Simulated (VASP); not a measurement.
AsH3: single point with PBE

Crystal: AsH3.

```
H As
1.0
     3.04783    0.00000    0.00000
     0.00000    3.04783    0.00000
     0.00000    0.00000    3.04783
H As
3 1
Direct
  0.00000 0.50000 0.50000
  0.50000 0.00000 0.50000
  0.50000 0.50000 0.00000
  0.00000 0.00000 0.00000
```

| Property | Result |
| --- | --- |
| Program | VASP 6.6.1 |
| Task | single point |
| Functional | PBE |
| Potentials or basis | VASP PAW PBE potentials, release 64 (H, As) |
| Cutoff | 500 eV |
| k mesh | 6 × 6 × 6 |
| Occupations | gaussian, width 0.1 eV |
| Spin | no spin polarisation |
| Dipole correction | no |
| Further INCAR settings | ALGO = Normal; EDIFF = 1e-06; NBANDS = 12 |

The pressure is -0.3 GPa. The band gap on the k mesh is zero (bands 4 and 5 overlap by 4.49 eV).

Levels at points of the mesh, in eV from the Fermi level:
```csv
k point,band 1,band 2,band 3,band 4,band 5,band 6,band 7,band 8
"(0.00, 0.00, 0.00)",-15.83,-0.45,-0.45,0.06,0.44,0.44,0.44,14.05
"(0.50, 0.00, 0.00)",-13.19,-10.05,1.08,1.19,2.09,2.09,6.62,7.44
"(0.50, 0.50, 0.00)",-10.59,-7.43,-7.43,-4.59,3.59,5.44,5.44,10.23
"(0.50, 0.50, 0.50)",-8.53,-3.64,-3.64,-3.64,-3.31,-3.31,-3.31,4.82
```

Wall time 9.2 s on 1 thread of Intel Xeon 8481C, on a shared host, peak memory 0.14 GiB.
